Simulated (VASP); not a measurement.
The system is Cr.

```
Cr
1.0
     2.81475    0.00000    0.00000
     0.00000    2.81475    0.00000
     0.00000    0.00000    2.81475
Cr
2
Cartesian
  0.0000 0.0000 0.0000
  1.4074 1.4074 1.4074
```

Base run:

| Property | Result |
| --- | --- |
| Program | VASP 6.6.1 |
| Functional | PBEsol |
| Potentials or basis | VASP PAW PBE potentials, release 64 (Cr_pv) |
| Cutoff | 500 eV |
| k mesh | 9 × 9 × 9 |
| Occupations | fermi-dirac, width 0.05 eV |
| Spin | collinear spin, antiferromagnetic start |
| Starting moments | [1.5, -1.5] μB |

Its results: band gap on the k mesh zero (filled and empty bands overlap); pressure 0.6 GPa; net moment 0.00 μB per cell; site moments Cr +0.58, -0.58 μB.

The run is repeated on the same cell with these changes: functional from PBEsol to r2SCAN; cutoff from 500 eV to 550 eV. What comes out?

Band gap on the k mesh zero (filled and empty bands overlap); pressure 24.1 GPa; net moment 0.00 μB per cell; site moments Cr +1.94, -1.94 μB.

Caveats: the antiferromagnetic order is the one typed at the start, and another may lie lower; the PAW data sets were made with another functional, which shifts forces and pressure a little; an empty level that is flat over the whole mesh can mark a ghost state of the potentials, or a narrow d or f band (at least some runs); the cell stands under pressure (at least some runs).

Wall time of the runs with 2 atoms in the input: PBEsol single point, 20 s; r2SCAN single point, 3.4 min. They ran on one MPI rank of Intel Xeon 8481C. Launch command: `mpirun -np 1 vasp_std > vasp.out`. This isn't a like-for-like benchmark. The machines were shared, so the times are rough.
